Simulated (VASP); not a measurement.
# Cr (Im-3m) in VASP: a series of runs

Cr is run at these levels: LDA; tasks: single point, relaxation of cell and atoms.

All numbers are computed with VASP 6.6.1; they aren't measurements. Logs are shortened: lines on timing, memory, paths and dates and some standing lists are left out, and cuts for length are marked.

### 1 The cell of the first run

The structure is cubic, space group Im-3m (No. 229). The conventional cell has a = 2.816 Å, b = 2.816 Å, c = 2.816 Å, α = 90.00°, β = 90.00°, γ = 90.00°. Within 3.2 Å of Cr (site symmetry m-3m) lie 14 Cr at 2.44 to 2.82 Å.

### 2 Single point, LDA (11.17 Å³/atom)

The input, INCAR:

```
  PREC = Accurate
  ENCUT = 500
  EDIFF = 1E-6
  ISMEAR = 0
  SIGMA = 0.1
  LREAL = F
  LASPH = T
  NELM = 120
  ALGO = Normal
  ISIF = 2
  LWAVE = F
  LCHARG = F
  GGA = CA
  NBANDS = 19
  GGA_COMPAT = F
```

The input, KPOINTS:

```
Automatic mesh
0
Gamma
  16 16 16
```

The input, POSCAR:

```
Cr
1.0
    2.8160856969      0.0000000000      0.0000000000
    0.0000000000      2.8160856969      0.0000000000
    0.0000000000      0.0000000000      2.8160856969
Cr
2
Direct
    0.0000000000      0.0000000000      0.0000000000
    0.5000000000      0.5000000000      0.5000000000
```

Potentials or basis: VASP PAW LDA potentials, release 64 (Cr_pv).

Started as:

```sh
$ cat potpaw_LDA.64/Cr_pv/POTCAR > POTCAR
$ mpirun -np 1 vasp_std > vasp.out
```

OUTCAR:

```text
PREC = Accurate
   ENCUT = 500
   EDIFF = 1E-6
   ISMEAR = 0
   LREAL = F
   LASPH = T
   NELM = 120
   ISIF = 2
   GGA = CA

 ion  position               nearest neighbor table
   1  0.000  0.000  0.000-   2 2.44   2 2.44   2 2.44   2 2.44   2 2.44   2 2.44   2 2.44   2 2.44

   2  0.500  0.500  0.500-   1 2.44   1 2.44   1 2.44   1 2.44   1 2.44   1 2.44   1 2.44   1 2.44

  LATTYP: Found a simple cubic cell.
 ALAT       =     2.8160856969

  Lattice vectors:

 A1 = (   2.8160856969,   0.0000000000,   0.0000000000)
 A2 = (   0.0000000000,   2.8160856969,   0.0000000000)
 A3 = (   0.0000000000,   0.0000000000,   2.8160856969)

Analysis of symmetry for initial positions (statically):
=====================================================================
 Subroutine PRICEL returns following result:

  LATTYP: Found a body centered cubic cell.
 ALAT       =     2.8160856969

  Lattice vectors:

 A1 = (   1.4080428485,   1.4080428485,  -1.4080428484)
 A2 = (  -1.4080428485,   1.4080428484,   1.4080428484)
 A3 = (   1.4080428485,  -1.4080428484,   1.4080428485)

   2 primitive cells build up your supercell.

 Routine SETGRP: Setting up the symmetry group for a
 simple cubic supercell.

 Subroutine GETGRP returns: Found 48 space group operations
 (whereof 48 operations were pure point group operations)
 out of a pool of 48 trial point group operations.

The static configuration has the point symmetry O_h .

Analysis of symmetry for dynamics (positions and initial velocities):
=====================================================================
 Subroutine PRICEL returns following result:

  LATTYP: Found a body centered cubic cell.
 ALAT       =     2.8160856969

  Lattice vectors:

 A1 = (   1.4080428485,   1.4080428485,  -1.4080428484)
 A2 = (  -1.4080428485,   1.4080428484,   1.4080428484)
 A3 = (   1.4080428485,  -1.4080428484,   1.4080428485)

   2 primitive cells build up your supercell.

 Routine SETGRP: Setting up the symmetry group for a
 simple cubic supercell.

 Subroutine GETGRP returns: Found 48 space group operations
 (whereof 48 operations were pure point group operations)
 out of a pool of 48 trial point group operations.

The dynamic configuration has the point symmetry O_h .

 Subroutine INISYM returns: Found 48 space group operations
 (whereof 48 operations are pure point group operations),
 and found     2 'primitive' translations

----------------------------------------------------------------------------------------

                                     Primitive cell

  volume of cell :      11.1663

  direct lattice vectors                    reciprocal lattice vectors
     1.408042848  1.408042848 -1.408042848     0.355102830  0.355102830  0.000000000
    -1.408042848  1.408042848  1.408042848    -0.000000000  0.355102830  0.355102830
     1.408042848 -1.408042848  1.408042848     0.355102830  0.000000000  0.355102830

  length of vectors
     2.438801753  2.438801753  2.438801753     0.502191238  0.502191238  0.502191238

  position of ions in fractional coordinates (direct lattice)
     0.000000000  0.000000000  0.000000000

  ion indices of the primitive-cell ions
   primitive index   ion index
                 1           1

----------------------------------------------------------------------------------------

 KPOINTS: Automatic mesh

Automatic generation of k-mesh.
 Grid dimensions read from file:
 generate k-points for:   16   16   16

 Generating k-lattice:

  Cartesian coordinates                     Fractional coordinates (reciprocal lattice)
     0.022193927  0.000000000  0.000000000     0.062500000  0.000000000  0.000000000
     0.000000000  0.022193927  0.000000000     0.000000000  0.062500000  0.000000000
     0.000000000  0.000000000  0.022193927     0.000000000  0.000000000  0.062500000

  Length of vectors
     0.022193927  0.022193927  0.022193927

  Shift w.r.t. Gamma in fractional coordinates (k-lattice)
     0.000000000  0.000000000  0.000000000

 Subroutine IBZKPT returns following result:
 ===========================================

 Found    165 irreducible k-points:

 Following reciprocal coordinates:
            Coordinates               Weight
  0.000000  0.000000  0.000000      1.000000
  0.062500  0.000000  0.000000      6.000000
  0.125000  0.000000  0.000000      6.000000
  0.187500  0.000000  0.000000      6.000000
  0.250000  0.000000  0.000000      6.000000
  0.312500  0.000000  0.000000      6.000000
[... 16 lines left out ...]
  0.437500  0.125000  0.000000     24.000000
  0.500000  0.125000  0.000000     12.000000
 [... further k-points ...]
   k-points           NKPTS =    165   k-points in BZ     NKDIM =    165   number of bands    NBANDS=     19
   number of dos      NEDOS =    301   number of ions     NIONS =      2
   total plane-waves  NPLWV =  13824
   dimension x,y,z NGX =    24 NGY =   24 NGZ =   24
   dimension x,y,z NGXF=    48 NGYF=   48 NGZF=   48
   ions per type =               2
   NGX,Y,Z   is equivalent  to a cutoff of  14.17, 14.17, 14.17 a.u.
   NGXF,Y,Z  is equivalent  to a cutoff of  28.34, 28.34, 28.34 a.u.
 SYSTEM =  unknown system
   PREC   = accura    normal or accurate (medium, high low for compatibility)
   ISTART =      0    job   : 0-new  1-cont  2-samecut
   ICHARG =      2    charge: 1-file 2-atom 10-const
   ISPIN  =      1    spin polarized calculation?
   LNONCOLLINEAR =      F non collinear calculations
   LSORBIT =      F    spin-orbit coupling
   LASPH  =      T    aspherical Exc in radial PAW
   ENCUT  =  500.0 eV  36.75 Ry    6.06 a.u.   5.13  5.13  5.13*2*pi/ulx,y,z
   NELM   =    120;   NELMIN=  2; NELMDL= -5     # of ELM steps
   EDIFF  = 0.1E-05   stopping-criterion for ELM
   LREAL  =      F    real-space projection
   EDIFFG = 0.1E-04   stopping-criterion for IOM
   NSW    =      0    number of steps for IOM
   IBRION =     -1    ionic relax: 0-MD 1-quasi-New 2-CG
   NFREE  =      0    steps in history (QN), initial steepest desc. (CG)
   ISIF   =      2    stress and relaxation
   ISYM   =      2    0-nonsym 1-usesym 2-fastsym
   POTIM  = 0.5000    time-step for ionic-motion
   TEBEG  =    0.0;   TEEND  =   0.0 temperature during run
   PSTRESS=    0.0 pullay stress
   NELECT =      24.0000    total number of electrons
   NUPDOWN=      -1.0000    fix difference up-down
   EMIN   =  10.00;   EMAX   =-10.00  energy-range for DOS
   EFERMI =   0.00;   METHOD = LEGACY
   ISMEAR =     0;   SIGMA  =   0.10  broadening in eV -4-tet -1-fermi 0-gaus
   EFERMI_NEDOS =   21; number of points for ismear=-14 and -15
   IALGO  =     38    algorithm
   IMIX   =      4    mixing-type and parameters
     AMIX     =   0.40;   BMIX     =  1.00
     AMIX_MAG =   1.60;   BMIX_MAG =  1.00
  volume/ion in A,a.u.               =      11.17        75.35
  Fermi-wavevector in a.u.,A,eV,Ry     =   1.676870  3.168825 38.258124  2.811893
  Thomas-Fermi vector in A             =   2.761236
   LORBIT       =      0    0 simple, 1 ext, 2 COOP (PROOUT), +10 PAW based schemes
   GGA     = CA    functional components
   LHFCALC =     F    Hartree Fock is set to
   AEXX    =    0.0000 exact exchange contribution
   IVDW    =     0    specifies the selected vdW correction
   LEPSILON=     F    determine dielectric tensor
   LRPA    =     F    only Hartree local field effects (RPA)
 non-spin polarized calculation
 Gauss-broadening in eV      SIGMA  =   0.10
  energy-cutoff  :      500.00
  volume of cell :       22.33
 maximum number of plane-waves:       587
 NGX is ok and might be reduce to    24

 number of electron      24.0000015 magnetization

 Free energy of the ion-electron system (eV)
  ---------------------------------------------------
  ext. energy  EPLUGINS =         0.00000000
  ---------------------------------------------------
  free energy    TOTEN  =       -21.24249796 eV

  energy without entropy =      -21.23453923  energy(sigma->0) =      -21.23851860

 E-fermi :  11.2941     XC(G=0): -14.2020

 val. band max:       11.2909565818   @ k =   0.3125   0.1250   0.0000
 cond. band min:      11.3009583518   @ k =   0.3750   0.1250   0.0625
 fundamental gap:      0.0100017701
 Fermi energy:        11.2941201530

 k-point     1 :       0.0000    0.0000    0.0000
  band No.  band energies     occupation
      1     -31.7220      2.00000
      2     -31.7220      2.00000
      3     -31.7220      2.00000
      4     -31.0057      2.00000
      5     -31.0057      2.00000
      6     -31.0057      2.00000
[... 11 lines left out ...]
     18      16.6434      0.00000
     19      16.6452      0.00000

 k-point     2 :       0.0625    0.0000    0.0000
  band No.  band energies     occupation
      1     -31.7227      2.00000
      2     -31.7147      2.00000
      3     -31.7147      2.00000
      4     -31.0204      2.00000
      5     -31.0120      2.00000
      6     -31.0120      2.00000
[... 11 lines left out ...]
     18      16.6433      0.00000
     19      16.6451      0.00000

 k-point     3 :       0.1250    0.0000    0.0000
  band No.  band energies     occupation
      1     -31.7240      2.00000
      2     -31.6932      2.00000
      3     -31.6932      2.00000
      4     -31.0635      2.00000
      5     -31.0312      2.00000
      6     -31.0312      2.00000
[... 11 lines left out ...]
     18      16.6431      0.00000
     19      16.6451      0.00000

 k-point     4 :       0.1875    0.0000    0.0000
  band No.  band energies     occupation
      1     -31.7231      2.00000
      2     -31.6584      2.00000
      3     -31.6584      2.00000
      4     -31.1304      2.00000
      5     -31.0623      2.00000
      6     -31.0623      2.00000
[... 407 lines left out ...]
     18      15.8025      0.00000
     19      16.6451      0.00000

 k-point    23 :       0.4375    0.1250    0.0000
  band No.  band energies     occupation
      1     -31.7448      2.00000
      2     -31.6194      2.00000
      3     -31.4151      2.00000
      4     -31.3175      2.00000
      5     -31.2857      2.00000
      6     -31.1866      2.00000
[... 11 lines left out ...]
     18      14.7635      0.00000
     19      16.6452      0.00000

 k-point    24 :       0.5000    0.1250    0.0000
  band No.  band energies     occupation
      1     -31.6907      2.00000
      2     -31.6907      2.00000
      3     -31.3499      2.00000
      4     -31.3499      2.00000
      5     -31.2504      2.00000
      6     -31.2504      2.00000
[... 11 lines left out ...]
     18      13.9762      0.00000
     19      16.6451      0.00000

 [... further k-points ...]

------------------------ aborting loop because EDIFF is reached ----------------------------------------

  FORCE on cell =-STRESS in cart. coord.  units (eV):
  Direction    XX          YY          ZZ          XY          YZ          ZX
  --------------------------------------------------------------------------------------
  -------------------------------------------------------------------------------------
  Total       -1.1791992     -1.1791992     -1.1791992      0.0000000      0.0000000     -0.0000000
  in kB      -84.5980131    -84.5980131    -84.5980131      0.0000000      0.0000000     -0.0000000
  external PRESSURE =     -84.5980131 kB  Pullay stress =       0.0000000 kB

 VOLUME and BASIS-vectors are now :
 -----------------------------------------------------------------------------
  energy-cutoff  :      500.00
  volume of cell :       22.33
      direct lattice vectors                 reciprocal lattice vectors
     2.816085697  0.000000000  0.000000000     0.355102830  0.000000000  0.000000000
     0.000000000  2.816085697  0.000000000     0.000000000  0.355102830  0.000000000
     0.000000000  0.000000000  2.816085697     0.000000000  0.000000000  0.355102830

 POSITION                                       TOTAL-FORCE (eV/Angst)
 -----------------------------------------------------------------------------------
      0.00000      0.00000      0.00000         0.000000     -0.000000      0.000000
      1.40804      1.40804      1.40804        -0.000000      0.000000     -0.000000
 -----------------------------------------------------------------------------------
    total drift:                                0.000000      0.000000     -0.000000

  FREE ENERGIE OF THE ION-ELECTRON SYSTEM (eV)
  ---------------------------------------------------
  free  energy   TOTEN  =       -21.2424979635 eV

  energy  without entropy=      -21.2345392275  energy(sigma->0) =      -21.23851860
```

Run time: 83 s. Hardware: 1 thread of Intel Xeon 8481C, shared host; peak memory 0.17 GiB.

Results:

```
Free energy            : -21.2425 eV
Pressure               : -8.5 GPa
Band gap on the k mesh : zero (bands 12 and 13 overlap by 1.58 eV)
```

Levels at points of the mesh, in eV from the Fermi level:
```csv
k point,band 8,band 9,band 10,band 11,band 12,band 13,band 14,band 15,band 16,band 17
"(0.00, 0.00, 0.00)",-4.58,-4.58,-0.98,-0.98,-0.98,1.12,1.12,2.58,2.58,2.58
"(0.50, 0.00, 0.00)",-3.99,-1.98,-1.98,-0.43,-0.43,-0.43,-0.43,0.70,0.70,2.63
"(0.50, 0.50, 0.00)",-4.62,-2.60,-2.60,1.15,1.15,1.29,1.29,1.48,1.48,2.99
"(0.50, 0.50, 0.50)",-2.41,-2.41,-2.41,-2.41,-2.41,1.54,1.54,1.54,1.54,5.35
```

Caveat: the cell stands under tension; the run has no spin polarisation. Spin polarisation is off, so any magnetic state and its effect on volume and gap are missing.

### 3 Single point, LDA (11.49 Å³/atom)

This run uses another cell than the first one, of 11.49 Å³/atom.

The input, INCAR:

```
SYSTEM = Cr
PREC = Accurate
ENCUT = 500
EDIFF = 1E-6
ISMEAR = 0
SIGMA = 0.1
LREAL = .FALSE.
LASPH = .TRUE.
NELM = 120
ALGO = Normal
ISIF = 2
LWAVE = .FALSE.
LCHARG = .TRUE.
LELF = .TRUE.
LVHAR = .TRUE.
NBANDS = 19
GGA_COMPAT = .FALSE.
```

The input, KPOINTS:

```
regular mesh
0
G
  16 16 16
  0 0 0
```

The input, POSCAR:

```
Cr
1.0
    2.8431651052      0.0000000000      0.0000000000
    0.0000000000      2.8431651052      0.0000000000
    0.0000000000      0.0000000000      2.8431651052
Cr
2
Direct
    0.0000000000      0.0000000000      0.0000000000
    0.5000000000      0.5000000000      0.5000000000
```

Potentials or basis: VASP PAW LDA potentials, release 64 (Cr_pv).

Started as:

```sh
$ cat potpaw_LDA.64/Cr_pv/POTCAR > POTCAR
$ mpirun -np 1 vasp_std > vasp.out
```

Wall time 66 s (1 thread of Intel Xeon 8481C, shared host); peak memory 0.17 GiB.

Results (log left out):

```yaml
Free_energy: -21.1941 eV
Pressure: -15.6 GPa
Band_gap_on_the_k_mesh: zero (bands 12 and 13 overlap by 1.51 eV)
```

Levels at points of the mesh, in eV from the Fermi level:
```
           k point  band 8  band 9  band 10  band 11  band 12  band 13  band 14  band 15  band 16  band 17
(0.00, 0.00, 0.00)   -4.39   -4.39    -0.93    -0.93    -0.93     1.08     1.08     2.48     2.48     2.48
(0.50, 0.00, 0.00)   -3.93   -1.88    -1.88    -0.41    -0.41    -0.41    -0.41     0.68     0.68     2.52
(0.50, 0.50, 0.00)   -4.47   -2.49    -2.49     1.10     1.10     1.21     1.21     1.42     1.42     2.88
(0.50, 0.50, 0.50)   -2.33   -2.33    -2.33    -2.33    -2.33     1.48     1.48     1.48     1.48     5.33
```

Caveat: the cell stands under tension; the run has no spin polarisation. Spin polarisation is off, so any magnetic state and its effect on volume and gap are missing.

(Continued in part 2 of 2.)

The gap in the log of VASP goes by the Fermi energy; the results here count the filled bands.